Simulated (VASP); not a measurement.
Here is a VASP 6.6.1 calculation.

The input INCAR:

```
SYSTEM = MgSi10N16
PREC = Accurate ; ENCUT = 520
EDIFF = 1E-6 ; ISMEAR = -1
SIGMA = 0.01 ; LREAL = .FALSE.
LASPH = .TRUE. ; NELM = 120
ALGO = Normal ; ISIF = 2
LWAVE = .FALSE. ; LCHARG = .FALSE.
GGA = CA ; NBANDS = 80
NELECT = 126.0 ; GGA_COMPAT = .FALSE.
```

File KPOINTS:

```
Automatic mesh
0
Gamma
  1 1 1
  0.25 0.25 0.25
```

POSCAR

```
MgSi10N16
1.0
    7.6633883300      0.0000000000      0.0000000000
   -3.8316941700      6.6366889800      0.0000000000
    0.0000000000      0.0000000000      5.8522780000
Si Mg N
10 1 16
Direct
    0.2217632800      0.8332214300      0.3742138300
    0.8118523800      0.5764804200      0.1327526100
    0.1806803600      0.4062811700      0.3650913100
    0.5888781500      0.7611748900      0.3756427700
    0.7578219900      0.1632383300      0.1199806900
    0.2139342300      0.8375862800      0.8849528300
    0.8240049000      0.5851825600      0.6278873900
    0.1763899400      0.4193448200      0.8724234000
    0.5549081700      0.7062814200      0.8767564800
    0.7705732900      0.1633089200      0.6327466800
    0.4122071800      0.2396381300      0.6420743400
    0.3295578800      0.6715200400      0.3750630700
    0.6776591700      0.3276921100      0.1327385700
    0.9626298200      0.6615207800      0.3773110300
    0.2764674800      0.9645026900      0.1309296100
    0.6786123600      0.7071920800      0.1326600100
    0.3523013100      0.3352640800      0.3619577900
    0.0291501500      0.3164423900      0.1166217700
    0.7006101700      0.0231003200      0.3771549200
    0.3147070300      0.6804260700      0.8765958000
    0.6972457600      0.3342141100      0.6369302700
    0.9552705200      0.6661852800      0.8826662200
    0.2638848400      0.9513292700      0.6290421600
    0.6793749500      0.7050136400      0.6194994100
    0.3952461300      0.4182448700      0.8703975500
    0.0366960900      0.3147993500      0.6213285900
    0.6944395700      0.0092636300      0.8756206400
```

Potentials or basis: VASP PAW LDA potentials, release 64 (Si, Mg, N).

The run is started by

```bash
$ cat potpaw_LDA.64/Si/POTCAR potpaw_LDA.64/Mg/POTCAR potpaw_LDA.64/N/POTCAR > POTCAR
$ mpirun -np 1 vasp_std > vasp.out
```

(1) Predict the largest force.

## Answers

(1) 0.482 eV/Å.

Caveat: the cell carries a net charge on a neutralising background, which shifts energy and pressure.

The LDA single point behind this (27 atoms in its input) took 5.5 min (wall time) on one MPI rank of Intel Xeon (Emerald Rapids). The host was shared, so the time is rough.
